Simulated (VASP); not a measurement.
Here is a VASP 6.6.1 calculation.

Contents of INCAR:

```
SYSTEM = GaAs
PREC     = Accurate       ! precision mode
ENCUT    = 400            ! plane-wave cutoff, eV
EDIFF    = 1E-6           ! SCF threshold, eV
ISMEAR   = 0              ! smearing method
SIGMA    = 0.05           ! smearing width, eV
LREAL    = .False.        ! projectors in reciprocal space
LASPH    = .True.         ! aspherical terms in the spheres
NELM     = 120            ! most SCF steps
ALGO     = Normal         ! electronic algorithm
ISIF     = 2              ! what is computed and relaxed
LWAVE    = .False.        ! write WAVECAR
LCHARG   = .False.        ! write CHGCAR
LDIPOL   = .True.       
IDIPOL   = 3            
DIPOL    = 0.5 0.5 0.383
GGA      = PE             ! functional
IVDW     = 12             ! dispersion correction
NBANDS   = 26             ! bands
GGA_COMPAT= .False.      
NELMDL   = -8
```

File KPOINTS:

```
regular mesh
0
Gamma
  9 9 1
  0 0 0
```

File POSCAR:

```
GaAs
1.0
    4.0241507803      0.0000000000      0.0000000000
   -2.0120753902      3.4850168044      0.0000000000
    0.0000000000      0.0000000000     18.6752061101
Ga As
2 2
Direct
    0.3333333333      0.6666666667      0.2724255371
    0.0000000000      1.0000000000      0.5255741785
    0.6666666667      0.3333333333      0.2409611960
    0.3333333333      0.6666666667      0.4941098374
```

Potentials or basis: VASP PAW PBE potentials, release 64 (Ga_d, As).

Run with:

```bash
$ cat potpaw_PBE.64/Ga_d/POTCAR potpaw_PBE.64/As/POTCAR > POTCAR
$ mpirun -np 1 vasp_std > vasp.out
```

(1) What does it give for the largest force?

(2) What does it give for the dispersion energy per atom?

(3) Predict the band gap on the k mesh.

Answers

(1) 0.145 eV/Å.

(2) -0.168 eV.

(3) 0.35 eV (least direct gap 0.43 eV).

Caveat: semilocal functionals underestimate gaps, and a narrow one can read as zero.

Run time: the PBE+D3(BJ) single point behind this (4 atoms in its input) needed 1.8 min (wall time) on one MPI rank of Intel Xeon (Emerald Rapids). The host was shared with other jobs.
